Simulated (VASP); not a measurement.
A run of VASP 6.6.1 is set up as follows.

The input INCAR:

```
SYSTEM = PbO
PREC = Accurate ; ENCUT = 1340
EDIFF = 1E-6 ; ISMEAR = -1
SIGMA = 0.05 ; LREAL = .False.
LASPH = .True. ; NELM = 120
ALGO = Normal ; ISIF = 2
LWAVE = .False. ; LCHARG = .False.
GGA = B5 ; ALDAX = 1.0
AGGAX = 1.0 ; AGGAC = 1.0
ALDAC = 0.0 ; NBANDS = 28
GGA_COMPAT = .False.
```

KPOINTS

```
Automatic mesh
0
Gamma
  7 7 6
  0 0 0
```

POSCAR

```
PbO
1.0
    4.0164246111      0.0000000000      0.0000000000
    0.0000000000      4.0164246111      0.0000000000
    0.0000000000      0.0000000000      5.0431797749
Pb O
2 2
Direct
    0.5000000000      0.0000000000      0.7600000000
    0.0000000000      0.5000000000      0.2400000000
    0.5000000000      0.5000000000      0.0000000000
    0.0000000000      0.0000000000      0.0000000000
```

Potentials or basis: VASP PAW PBE potentials, release 64 (Pb_d, O_h).

Command:

```sh
$ cat potpaw_PBE.64/Pb_d/POTCAR potpaw_PBE.64/O_h/POTCAR > POTCAR
$ mpirun -np 1 vasp_std > vasp.out
```

(1) Predict the pressure.

(2) Estimate the largest force.

(3) Estimate the band gap on the k mesh.

## Answers

(1) 5.1 GPa.

(2) 0.055 eV/Å.

(3) 1.54 eV (least direct gap 2.42 eV).

Caveat: the cell stands under pressure; the PAW data sets were made with another functional, which shifts forces and pressure a little; spin-orbit coupling is left out, which moves the levels of the heavy elements.

Timing: the BLYP single point behind this (4 atoms in its input) needed 8.6 min on one MPI rank of Intel Xeon Platinum 8259CL (Skylake/Cascade Lake). The host was shared with other jobs, which can slow a run.
